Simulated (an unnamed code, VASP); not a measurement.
# One calculation of Co, two programs

Contents of INCAR:

```
SYSTEM = Co
ALGO = Normal
EDIFF = 1E-6
ENCUT = 520
ISIF = 2
ISMEAR = 0
ISPIN = 2
LASPH = .True.
LCHARG = .False.
LMAXMIX = 4
LORBIT = 11
LREAL = .False.
LWAVE = .False.
MAGMOM = 1.558 1.558
NBANDS = 20
NELM = 150
PREC = Accurate
SIGMA = 0.2
```

The input KPOINTS:

```
k-points
0
Gamma
  15 15 8
  0 0 0
```

POSCAR

```
Co
1.0
    2.4273810165      0.0000000000      0.0000000000
   -1.2136905082      2.1021736250      0.0000000000
    0.0000000000      0.0000000000      3.9230481332
Co
2
Direct
    0.3333333333      0.6666666667      0.2500000000
    0.6666666667      0.3333333333      0.7500000000
```

Input for the unnamed code:

```yaml
crystal:
  lattice:
    - [2.4273810165, 0.0, 0.0]
    - [-1.2136905082, 2.102173625, 0.0]
    - [0.0, 0.0, 3.9230481332]
  atoms:
    - { symbol: Co, position: [0.3333333333, 0.6666666667, 0.25], spin: 1.558 }
    - { symbol: Co, position: [0.6666666667, 0.3333333333, 0.75], spin: 1.558 }
hamiltonian:
  xc: lda
  pseudopotentials:
    kind: paw
    paw:
      Co: "pseudopotentials/Co.paw"
basis:
  ecutwfc: 420
  fft_grid_basis: typed
kpoints:
  mp_grid: { grid: [15, 15, 8], shift: [0, 0, 0] }
magnetization:
  spin_polarized: true
scf:
  occupations: { method: gaussian, width: 0.2 }
  lower_state_search: "off"
output:
  stress: true
```

Alike in both runs: task single point; functional LDA; k mesh 15 × 15 × 8; occupations gaussian, width 0.2 eV; collinear spin.

|  | VASP | unnamed code |
| --- | --- | --- |
| version | VASP 6.6.1 | unnamed code |
| potentials or method | VASP PAW LDA potentials, release 64 (Co), cutoff 520 eV | plane waves (420 eV) with PAW, scalar-relativistic |
| valence electrons in the cell | 18 | 34 |

|  | VASP | unnamed code | unnamed code less VASP |
| --- | --- | --- | --- |
| pressure (GPa) | -1.4 | 0.1 | +1.48 |
| traceless stress, the component that is largest in VASP (GPa) | -0.64 | -0.52 | +0.121 |
| net moment per atom (μB) | 1.47 | 1.51 | +0.042 |
| size of the moment on the site where the two differ most (μB) | 1.46 | 1.55 | +0.092 |

LDA's correlation is that of Perdew and Zunger in VASP and of Perdew and Wang (1992) in the unnamed code. Site moments also hang on the region over which each program counts them. VASP's potentials hold 18 valence electrons a cell and the unnamed code's 34, so a difference there can come from the potentials and not from the codes.

Time and hardware:

|  | unnamed code | VASP |
| --- | --- | --- |
| wall time | 5.4 s | not given |
| run on | 2 threads | 1 core |
| processor | Arm Neoverse V1 | Intel Xeon 6975P-C |
| launch command | `dft run input.yaml --threads 2 --pin off --max-ram 5120MiB --backend cpu --events-out ev --progress --plain --runs-dir out` | `mpirun -np 1 vasp_std > vasp.out` |

Each time is that of a single run on a host shared with other jobs, which can slow it. A time includes anything else that the run computed. The unnamed code was a development build.
